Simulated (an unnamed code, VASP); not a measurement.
**Two plane-wave programs on P**

```
CELL_PARAMETERS angstrom
1.64774 -5.46504 0.00000
1.64774 5.46504 0.00000
0.00000 0.00000 4.54364
ATOMIC_POSITIONS crystal
P 0.90414 0.09586 0.58882
P 0.09586 0.90414 0.41118
P 0.59586 0.40414 0.08882
P 0.40414 0.59586 0.91118
```

Alike in both runs: task relaxation of cell and atoms; functional PBEsol; dispersion D4; k mesh 8 × 8 × 6; occupations fermi-dirac, width 0.05 eV; no spin polarisation.

|  | VASP | unnamed code |
| --- | --- | --- |
| version | VASP 6.6.1 | unnamed code |
| potentials or method | VASP PAW PBE potentials, release 64 (P) | unnamed-code PAW |
| plane-wave cutoff (eV) | 600 | 420 |
| valence electrons in the cell | 20 | 20 |

```tsv
	VASP	unnamed code	unnamed code less VASP
gap on the k mesh at the Fermi level, each at its own relaxed structure (eV)	none	none	-
relaxed volume (Å³/atom)	16.29	16.20	-0.093
relaxed length of the cell vector where the two differ most in proportion (Å)	3.894	3.869	-0.0250
```

VASP's potentials were made for PBE, not for PBEsol. A gap of «none» marks a metal or a gap that the smearing closes.

Noted on VASP's run: the volume moved by over 15 %. Noted on the unnamed code's run: the volume moved by over 15 %; the plane-wave basis is chosen anew once the cell has moved, so the energies of steps on either side of that aren't comparable.

Run times:

- unnamed code: 10 s of wall time on 2 threads of an AMD EPYC 9R45 (Zen 5), started by `dft run input.yaml --threads 2 --pin off --max-ram 5632MiB --backend cpu --events-out ev --progress --plain --runs-dir out`.

Each time is that of a single run on a shared host, so it is rough. The unnamed code's time covers its whole relaxation, of 9 steps. The unnamed code was a development build.
